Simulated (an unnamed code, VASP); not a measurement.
Zr: VASP beside the unnamed code

File INCAR:

```
PREC = Accurate
ENCUT = 520
EDIFF = 1E-6
ISMEAR = -1
SIGMA = 0.1
LREAL = F
LASPH = T
NELM = 60
ALGO = Normal
ISIF = 2
LWAVE = F
LCHARG = T
GGA = PS
LELF = T
LVHAR = T
NBANDS = 32
```

Contents of KPOINTS:

```
regular mesh
0
Gamma
  13 13 4
```

File POSCAR:

```
Zr
1.0
    3.1262963017      0.0000000000      0.0000000000
   -1.5631481509      2.7074520170      0.0000000000
    0.0000000000      0.0000000000     10.1879676297
Zr
4
Direct
    1.0000000000      0.0000000000      0.0000000000
    0.0000000000      0.0000000000      0.5000000000
    0.3333333333      0.6666666667      0.2500000000
    0.6666666667      0.3333333333      0.7500000000
```

Input for the unnamed code:

```yaml
crystal:
  lattice:
    - [3.1262963017, 0.0, 0.0]
    - [-1.5631481509, 2.707452017, 0.0]
    - [0.0, 0.0, 10.1879676297]
  atoms:
    - { symbol: Zr, position: [1.0, 0.0, 0.0] }
    - { symbol: Zr, position: [0.0, 0.0, 0.5] }
    - { symbol: Zr, position: [0.3333333333, 0.6666666667, 0.25] }
    - { symbol: Zr, position: [0.6666666667, 0.3333333333, 0.75] }
hamiltonian:
  xc: pbesol
  pseudopotentials:
    kind: paw
    paw:
      Zr: "pseudopotentials/Zr.paw"
basis:
  ecutwfc: 420
  fft_grid_basis: typed
kpoints:
  mp_grid: { grid: [13, 13, 4], shift: [0, 0, 0] }
magnetization:
  spin_polarized: false
scf:
  occupations: { method: fermi_dirac, width: 0.1 }
  lower_state_search: "off"
output:
  stress: true
```

Alike in both runs: task single point; functional PBEsol; k mesh 13 × 13 × 4; occupations fermi-dirac, width 0.1 eV; no spin polarisation.

```csv
,VASP,unnamed code
version,VASP 6.6.1,unnamed code
potentials or method,"VASP PAW PBE potentials, release 64 (Zr_sv)","plane waves (420 eV) with PAW, scalar-relativistic"
plane-wave cutoff (eV),520,420
valence electrons in the cell,48,48
```

```csv
,VASP,unnamed code,unnamed code less VASP
pressure (GPa),4.3,4.2,-0.07
"traceless stress, the component that is largest in VASP (GPa)",0.19,0.19,+0.006
```

VASP's potentials were made for PBE, not for PBEsol, and the unnamed code warns of the same on its side. With one functional, cell and mesh, what is left measures potentials, basis and numerics.

Cost of the runs:

- unnamed code: 2.1 s of wall time on 2 threads of an Intel Xeon 6975P-C (Granite Rapids).

Each run was timed once on a shared host, so it is rough. A time includes anything else that the run computed. The unnamed code was a development build.
